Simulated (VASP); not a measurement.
PdAu3:

```
Pd Au
1.0
     4.07000    0.00000    0.00000
     0.00000    4.07000    0.00000
     0.00000    0.00000    4.07000
Pd Au
1 3
Direct
  0.00000 0.00000 0.00000
  0.00000 0.50000 0.50000
  0.50000 0.00000 0.50000
  0.50000 0.50000 0.00000
```

| Item | Value |
| --- | --- |
| Program | VASP 6.6.1 |
| Task | relaxation of cell and atoms |
| Functional | LDA |
| Potentials or basis | VASP PAW LDA potentials, release 64 (Pd, Au) |
| Cutoff | 500 eV |
| k mesh | 5 × 5 × 5 |
| Occupations | methfessel-paxton, width 0.1 eV |
| Spin | no spin polarisation |

At the start: pressure -9.9 GPa; volume 16.85 Å³/atom.

Problem. How do energy, volume and symmetry change on relaxing?

Solution. Over 4 steps the energy falls by 30.5 meV/atom and the volume is 15.93 Å³/atom (-5.5 %); space group Pm-3m (No. 221, to 0.1 Å) before and after.

The path:
```tsv
step	energy change (eV)	largest force (eV/Å)	pressure (GPa)	volume (Å³)
1	0.0000	0.0000	-9.87	67.42
2	0.3092	0.0000	26.05	57.79
3	-0.1221	0.0000	-0.33	63.80
4	-0.1222	0.0000	-0.07	63.71
```

Final structure:
```xyz
4
Lattice="3.9940 0.0000 0.0000 0.0000 3.9940 0.0000 0.0000 0.0000 3.9940" Properties=species:S:1:pos:R:3 pbc="T T T"
Pd    0.0000    0.0000    0.0000
Au    0.0000    1.9970    1.9970
Au    1.9970    0.0000    1.9970
Au    1.9970    1.9970    0.0000
```

Cost: the LDA cell relaxation behind this (4 atoms in its input) took 46 s (wall time) on one MPI rank of Intel Xeon (Emerald Rapids). The command was `mpirun -np 1 vasp_std > vasp.out`. The host was shared, so the time is rough.
